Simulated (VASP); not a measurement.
# MgSe (an interface model) in VASP: notebook

MgSe (an interface model) is run at these levels: PBEsol; tasks: single point.

Program: VASP 6.6.1. These are calculated values, not measurements. Logs are shortened: lines on timing, memory, paths and dates and some standing lists are left out, and cuts for length are marked.

### 1 The cell of the first run

The cell holds layers of an interface, 12 atoms: a = 4.198 Å, b = 4.198 Å, c = 20.535 Å, α = 90.00°, β = 90.00°, γ = 120.00°.

### 2 Single point, PBEsol

The input, INCAR:

```
ALGO = Normal ; EDIFF = 1E-6
ENCUT = 520 ; GGA = PS
GGA_COMPAT = F ; ISIF = 2
ISMEAR = 0 ; LASPH = T
LCHARG = F ; LREAL = F
LWAVE = F ; NBANDS = 36
NELM = 120 ; PREC = Accurate
SIGMA = 0.03
```

The input, KPOINTS:

```
k-points
0
Gamma
  9 9 2
```

The input, POSCAR:

```
MgSe
1.0
    4.1979968525      0.0000000288      0.0000000000
   -2.0989984512      3.6355719048      0.0000000000
    0.0000000000      0.0000000000     20.5354696908
Mg Se
6 6
Direct
    0.0000000000      0.0000000000      0.0002600830
    0.3333333333      0.6666666667      0.1662414746
    0.6666666667      0.3333333333      0.3331988545
    0.0000000000      0.0000000000      0.5002600830
    0.6666666667      0.3333333333      0.6662414746
    0.3333333333      0.6666666667      0.8331988545
    0.0000000000      0.0000000000      0.1252934870
    0.3333333333      0.6666666667      0.2915248735
    0.6666666667      0.3333333333      0.4584810455
    0.0000000000      0.0000000000      0.6252934870
    0.6666666667      0.3333333333      0.7915248735
    0.3333333333      0.6666666667      0.9584810455
```

Potentials or basis: VASP PAW PBE potentials, release 64 (Mg, Se).

Started as:

```sh
$ cat potpaw_PBE.64/Mg/POTCAR potpaw_PBE.64/Se/POTCAR > POTCAR
$ mpirun -np 1 vasp_std > vasp.out
```

OUTCAR:

```text
EDIFF = 1E-6
   ENCUT = 520
   GGA = PS
   ISIF = 2
   ISMEAR = 0
   LASPH = T
   LREAL = F
   NELM = 120
   PREC = Accurate

 ion  position               nearest neighbor table
   1  0.000  0.000  0.000-   7 2.57  12 2.57  12 2.57  12 2.57
   2  0.333  0.667  0.166-   7 2.57   7 2.57   7 2.57   8 2.57
   3  0.667  0.333  0.333-   8 2.57   8 2.57   8 2.57   9 2.57
   4  0.000  0.000  0.500-  10 2.57   9 2.57   9 2.57   9 2.57
   5  0.667  0.333  0.666-  10 2.57  10 2.57  10 2.57  11 2.57
   6  0.333  0.667  0.833-  11 2.57  11 2.57  11 2.57  12 2.57
   7  0.000  0.000  0.125-   2 2.57   2 2.57   2 2.57   1 2.57
   8  0.333  0.667  0.292-   3 2.57   3 2.57   3 2.57   2 2.57
   9  0.667  0.333  0.458-   4 2.57   4 2.57   4 2.57   3 2.57
  10  0.000  0.000  0.625-   5 2.57   5 2.57   5 2.57   4 2.57
  11  0.667  0.333  0.792-   6 2.57   6 2.57   6 2.57   5 2.57
  12  0.333  0.667  0.958-   1 2.57   1 2.57   1 2.57   6 2.57

  LATTYP: Found a hexagonal cell.
 ALAT       =     4.1979968525
 C/A-ratio  =     4.8917306068

  Lattice vectors:

 A1 = (   4.1979968525,   0.0000000288,   0.0000000000)
 A2 = (  -2.0989984512,   3.6355719048,   0.0000000000)
 A3 = (   0.0000000000,   0.0000000000,  20.5354696908)

Analysis of symmetry for initial positions (statically):
=====================================================================
 Subroutine PRICEL returns:
 Original cell was already a primitive cell.

 Routine SETGRP: Setting up the symmetry group for a
 hexagonal supercell.

 Subroutine GETGRP returns: Found 12 space group operations
 (whereof  6 operations were pure point group operations)
 out of a pool of 24 trial point group operations.

The static configuration has the point symmetry C_3v.
 The point group associated with its full space group is C_6v.

Analysis of symmetry for dynamics (positions and initial velocities):
=====================================================================
 Subroutine PRICEL returns:
 Original cell was already a primitive cell.

 Routine SETGRP: Setting up the symmetry group for a
 hexagonal supercell.

 Subroutine GETGRP returns: Found 12 space group operations
 (whereof  6 operations were pure point group operations)
 out of a pool of 24 trial point group operations.

The dynamic configuration has the point symmetry C_3v.
 The point group associated with its full space group is C_6v.

 Subroutine INISYM returns: Found 12 space group operations
 (whereof  6 operations are pure point group operations),
 and found     1 'primitive' translations

----------------------------------------------------------------------------------------

                                     Primitive cell

  volume of cell :     313.4148

  direct lattice vectors                    reciprocal lattice vectors
     4.197996853  0.000000029  0.000000000     0.238208848  0.137529945  0.000000000
    -2.098998451  3.635571905  0.000000000    -0.000000002  0.275059887  0.000000000
     0.000000000  0.000000000 20.535469691     0.000000000  0.000000000  0.048696232

  length of vectors
     4.197996853  4.197996852 20.535469691     0.275059887  0.275059887  0.048696232

  position of ions in fractional coordinates (direct lattice)
     0.000000000  0.000000000  0.000260083
     0.333333333  0.666666667  0.166241475
     0.666666667  0.333333333  0.333198854
     0.000000000  0.000000000  0.500260083
     0.666666667  0.333333333  0.666241475
     0.333333333  0.666666667  0.833198854
     0.000000000  0.000000000  0.125293487
     0.333333333  0.666666667  0.291524874
     0.666666667  0.333333333  0.458481046
     0.000000000  0.000000000  0.625293487
     0.666666667  0.333333333  0.791524874
     0.333333333  0.666666667  0.958481046

  ion indices of the primitive-cell ions
   primitive index   ion index
                 1           1
                 2           2
                 3           3
                 4           4
                 5           5
                 6           6
                 7           7
                 8           8
                 9           9
                10          10
                11          11
                12          12

----------------------------------------------------------------------------------------

 KPOINTS: k-points

Automatic generation of k-mesh.
 Grid dimensions read from file:
 generate k-points for:    9    9    2

 Generating k-lattice:

  Cartesian coordinates                     Fractional coordinates (reciprocal lattice)
     0.026467650  0.015281105  0.000000000     0.111111111  0.000000000  0.000000000
    -0.000000000  0.030562210  0.000000000     0.000000000  0.111111111  0.000000000
     0.000000000  0.000000000  0.024348116     0.000000000  0.000000000  0.500000000

  Length of vectors
     0.030562210  0.030562210  0.024348116

  Shift w.r.t. Gamma in fractional coordinates (k-lattice)
     0.000000000  0.000000000  0.000000000

 Subroutine IBZKPT returns following result:
 ===========================================

 Found     24 irreducible k-points:

 Following reciprocal coordinates:
            Coordinates               Weight
  0.000000  0.000000  0.000000      1.000000
  0.111111  0.000000  0.000000      6.000000
  0.222222  0.000000  0.000000      6.000000
  0.333333  0.000000  0.000000      6.000000
  0.444444  0.000000  0.000000      6.000000
  0.111111  0.111111  0.000000      6.000000
[... 16 lines left out ...]
  0.333333  0.222222  0.500000     12.000000
  0.333333  0.333333  0.500000      2.000000
   k-points           NKPTS =     24   k-points in BZ     NKDIM =     24   number of bands    NBANDS=     36
   number of dos      NEDOS =    301   number of ions     NIONS =     12
   total plane-waves  NPLWV = 163840
   dimension x,y,z NGX =    32 NGY =   32 NGZ =  160
   dimension x,y,z NGXF=    64 NGYF=   64 NGZF=  320
   ions per type =               6   6
   NGX,Y,Z   is equivalent  to a cutoff of  12.67, 12.67, 12.95 a.u.
   NGXF,Y,Z  is equivalent  to a cutoff of  25.34, 25.34, 25.91 a.u.
 SYSTEM =  unknown system
   PREC   = accura    normal or accurate (medium, high low for compatibility)
   ISTART =      0    job   : 0-new  1-cont  2-samecut
   ICHARG =      2    charge: 1-file 2-atom 10-const
   ISPIN  =      1    spin polarized calculation?
   LNONCOLLINEAR =      F non collinear calculations
   LSORBIT =      F    spin-orbit coupling
   LASPH  =      T    aspherical Exc in radial PAW
   ENCUT  =  520.0 eV  38.22 Ry    6.18 a.u.   7.81  7.81 38.18*2*pi/ulx,y,z
   NELM   =    120;   NELMIN=  2; NELMDL= -5     # of ELM steps
   EDIFF  = 0.1E-05   stopping-criterion for ELM
   LREAL  =      F    real-space projection
   EDIFFG = 0.1E-04   stopping-criterion for IOM
   NSW    =      0    number of steps for IOM
   IBRION =     -1    ionic relax: 0-MD 1-quasi-New 2-CG
   NFREE  =      0    steps in history (QN), initial steepest desc. (CG)
   ISIF   =      2    stress and relaxation
   ISYM   =      2    0-nonsym 1-usesym 2-fastsym
   POTIM  = 0.5000    time-step for ionic-motion
   TEBEG  =    0.0;   TEEND  =   0.0 temperature during run
   PSTRESS=    0.0 pullay stress
   NELECT =      48.0000    total number of electrons
   NUPDOWN=      -1.0000    fix difference up-down
   EMIN   =  10.00;   EMAX   =-10.00  energy-range for DOS
   EFERMI =   0.00;   METHOD = LEGACY
   ISMEAR =     0;   SIGMA  =   0.03  broadening in eV -4-tet -1-fermi 0-gaus
   EFERMI_NEDOS =   21; number of points for ismear=-14 and -15
   IALGO  =     38    algorithm
   IMIX   =      4    mixing-type and parameters
     AMIX     =   0.40;   BMIX     =  1.00
     AMIX_MAG =   1.60;   BMIX_MAG =  1.00
  volume/ion in A,a.u.               =      26.12       176.25
  Fermi-wavevector in a.u.,A,eV,Ry     =   0.875888  1.655189 10.438123  0.767180
  Thomas-Fermi vector in A             =   1.995622
   LORBIT       =      0    0 simple, 1 ext, 2 COOP (PROOUT), +10 PAW based schemes
   GGA     = PS    functional components
   LHFCALC =     F    Hartree Fock is set to
   AEXX    =    0.0000 exact exchange contribution
   IVDW    =     0    specifies the selected vdW correction
   LEPSILON=     F    determine dielectric tensor
   LRPA    =     F    only Hartree local field effects (RPA)
 non-spin polarized calculation
 Gauss-broadening in eV      SIGMA  =   0.03
  energy-cutoff  :      520.00
  volume of cell :      313.41
 maximum number of plane-waves:      8490
 NGX is ok and might be reduce to    32
   NGX = 15   NGY = 15   NGZ = 77

 number of electron      48.0000000 magnetization

 Free energy of the ion-electron system (eV)
  ---------------------------------------------------
  ext. energy  EPLUGINS =         0.00000000
  ---------------------------------------------------
  free energy    TOTEN  =       -48.05721820 eV

  energy without entropy =      -48.05721820  energy(sigma->0) =      -48.05721820

 E-fermi :   0.7571     XC(G=0):  -8.3762

 val. band max:        0.6291428134   @ k =   0.0000   0.0000   0.0000
 cond. band min:       3.1717283081   @ k =   0.0000   0.0000   0.0000
 fundamental gap:      2.5425854948
 Fermi energy:         0.7570532779

 k-point     1 :       0.0000    0.0000    0.0000
  band No.  band energies     occupation
      1     -11.0293      2.00000
      2     -10.9078      2.00000
      3     -10.8914      2.00000
      4     -10.6200      2.00000
      5     -10.6076      2.00000
      6     -10.4542      2.00000
[... 28 lines left out ...]
     35       7.5809      0.00000
     36       7.5878      0.00000

 k-point     2 :       0.1111    0.0000    0.0000
  band No.  band energies     occupation
      1     -10.9766      2.00000
      2     -10.8599      2.00000
      3     -10.8436      2.00000
      4     -10.5843      2.00000
      5     -10.5719      2.00000
      6     -10.4263      2.00000
[... 850 lines left out ...]
 k-point    24 :       0.3333    0.3333    0.5000
  band No.  band energies     occupation
      1     -10.3269      2.00000
      2     -10.3269      2.00000
      3     -10.3205      2.00000
      4     -10.3205      2.00000
      5     -10.3026      2.00000
      6     -10.3026      2.00000
[... 28 lines left out ...]
     35       7.3662      0.00000
     36       7.3662      0.00000

------------------------ aborting loop because EDIFF is reached ----------------------------------------

  FORCE on cell =-STRESS in cart. coord.  units (eV):
  Direction    XX          YY          ZZ          XY          YZ          ZX
  --------------------------------------------------------------------------------------
  -------------------------------------------------------------------------------------
  Total        0.2150395      0.2150395      0.0216824     -0.0000000      0.0000000      0.0000000
  in kB        1.0992826      1.0992826      0.1108404     -0.0000000      0.0000000      0.0000000
  external PRESSURE =       0.7698018 kB  Pullay stress =       0.0000000 kB

 VOLUME and BASIS-vectors are now :
 -----------------------------------------------------------------------------
  energy-cutoff  :      520.00
  volume of cell :      313.41
      direct lattice vectors                 reciprocal lattice vectors
     4.197996853  0.000000029  0.000000000     0.238208848  0.137529945  0.000000000
    -2.098998451  3.635571905  0.000000000    -0.000000002  0.275059887  0.000000000
     0.000000000  0.000000000 20.535469691     0.000000000  0.000000000  0.048696232

 POSITION                                       TOTAL-FORCE (eV/Angst)
 -----------------------------------------------------------------------------------
      0.00000      0.00000      0.00534         0.000000      0.000000     -0.009405
     -0.00000      2.42371      3.41385         0.000000      0.000000     -0.000517
      2.09900      1.21186      6.84239         0.000000      0.000000     -0.005899
      0.00000      0.00000     10.27308        -0.000000      0.000000     -0.009405
      2.09900      1.21186     13.68158         0.000000      0.000000     -0.000517
     -0.00000      2.42371     17.11013         0.000000      0.000000     -0.005899
      0.00000      0.00000      2.57296        -0.000000      0.000000      0.000734
     -0.00000      2.42371      5.98660         0.000000      0.000000      0.008528
      2.09900      1.21186      9.41512         0.000000     -0.000000      0.006559
      0.00000      0.00000     12.84070         0.000000     -0.000000      0.000734
      2.09900      1.21186     16.25434         0.000000     -0.000000      0.008528
     -0.00000      2.42371     19.68286        -0.000000      0.000000      0.006559
 -----------------------------------------------------------------------------------
    total drift:                               -0.000000     -0.000000      0.000782

  FREE ENERGIE OF THE ION-ELECTRON SYSTEM (eV)
  ---------------------------------------------------
  free  energy   TOTEN  =       -48.0572182028 eV

  energy  without entropy=      -48.0572182028  energy(sigma->0) =      -48.05721820
```

Wall time 6 min (1 thread of Oxide Virtual Turin-like, shared host); peak memory 0.5 GiB.

Results:

```yaml
Free_energy: -48.0572 eV
Pressure: 0.1 GPa
Largest_force: 0.009 eV/Å
Band_gap_on_the_k_mesh: 2.54 eV
```

Forces on the atoms (eV/Å):
```
Mg   0.000  0.000 -0.009
Mg   0.000  0.000 -0.001
Mg   0.000  0.000 -0.006
Mg   0.000  0.000 -0.009
Mg   0.000  0.000 -0.001
Mg   0.000  0.000 -0.006
Se   0.000  0.000  0.001
Se   0.000  0.000  0.009
Se   0.000  0.000  0.007
Se   0.000  0.000  0.001
Se   0.000  0.000  0.009
Se   0.000  0.000  0.007
```

Caveat: the PAW data sets were made with another functional, which shifts forces and pressure a little.

### 3 Single point, PBEsol

The input, INCAR:

```
SYSTEM = MgSe
PREC     = Accurate       ! precision mode
ENCUT    = 520            ! plane-wave cutoff, eV
EDIFF    = 1E-6           ! SCF threshold, eV
ISMEAR   = 0              ! smearing method
SIGMA    = 0.03           ! smearing width, eV
LREAL    = .FALSE.        ! projectors in reciprocal space
LASPH    = .TRUE.         ! aspherical terms in the spheres
NELM     = 120            ! most SCF steps
ALGO     = Normal         ! electronic algorithm
ISIF     = 2              ! what is computed and relaxed
LWAVE    = .FALSE.        ! write WAVECAR
LCHARG   = .FALSE.        ! write CHGCAR
GGA      = PS             ! functional
NBANDS   = 36             ! bands
GGA_COMPAT= .FALSE.
```

The input, KPOINTS:

```
Automatic mesh
0
G
  9 9 2
  0 0 0
```

The input, POSCAR:

```
MgSe
1.0
    4.1979968241      0.0000000000      0.0000000000
   -2.0989984619      3.6355719438      0.0000000000
    0.0000000000      0.0000000000     20.5659019434
Mg Se
6 6
Direct
    0.0000000000      0.0000000000      0.0000000000
    0.3333330000      0.6666670000      0.1666666505
    0.6666670000      0.3333330000      0.3333333010
    0.0000000000      0.0000000000      0.4999999515
    0.6666670000      0.3333330000      0.6666666020
    0.3333330000      0.6666670000      0.8333333010
    0.0000000000      0.0000000000      0.1250000121
    0.3333330000      0.6666670000      0.2916666626
    0.6666670000      0.3333330000      0.4583333131
    0.0000000000      0.0000000000      0.6249999636
    0.6666670000      0.3333330000      0.7916666141
    0.3333330000      0.6666670000      0.9583332646
```

Potentials or basis: VASP PAW PBE potentials, release 64 (Mg, Se).

Started as:

```sh
$ cat potpaw_PBE.64/Mg/POTCAR potpaw_PBE.64/Se/POTCAR > POTCAR
$ mpirun -np 1 vasp_std > vasp.out
```

It took 6.6 min on 1 thread of Oxide Virtual Turin-like, shared host; peak memory 0.49 GiB.

Results (log left out):

```yaml
Free_energy: -48.0565 eV
Pressure: 0.0 GPa
Largest_force: 0.049 eV/Å
Band_gap_on_the_k_mesh: 2.54 eV
```

Forces in eV/Å, atoms in the order of the input:
```
Mg   0.000  0.000  0.016
Mg   0.000  0.000 -0.049
Mg   0.000  0.000 -0.012
Mg   0.000  0.000  0.016
Mg   0.000  0.000 -0.049
Mg   0.000  0.000 -0.012
Se   0.000  0.000  0.028
Se   0.000  0.000  0.011
Se   0.000  0.000  0.006
Se   0.000  0.000  0.028
Se   0.000  0.000  0.011
Se   0.000  0.000  0.006
```

Stress tensor (GPa, compression positive):
```
 0.04  0.00  0.00
 0.00  0.04  0.00
 0.00  0.00 -0.06
```

Levels at points of the mesh, in eV from the valence-band top:
| k point | band 22 | band 23 | band 24 | band 25 | band 26 | band 27 |
| --- | --- | --- | --- | --- | --- | --- |
| (0.00, 0.00, 0.00) | -0.01 | 0.00 | 0.00 | 2.54 | 3.61 | 3.70 |
| (0.00, 0.00, 0.50) | -0.03 | -0.03 | -0.03 | 2.94 | 2.94 | 4.07 |

Caveat: the PAW data sets were made with another functional, which shifts forces and pressure a little.
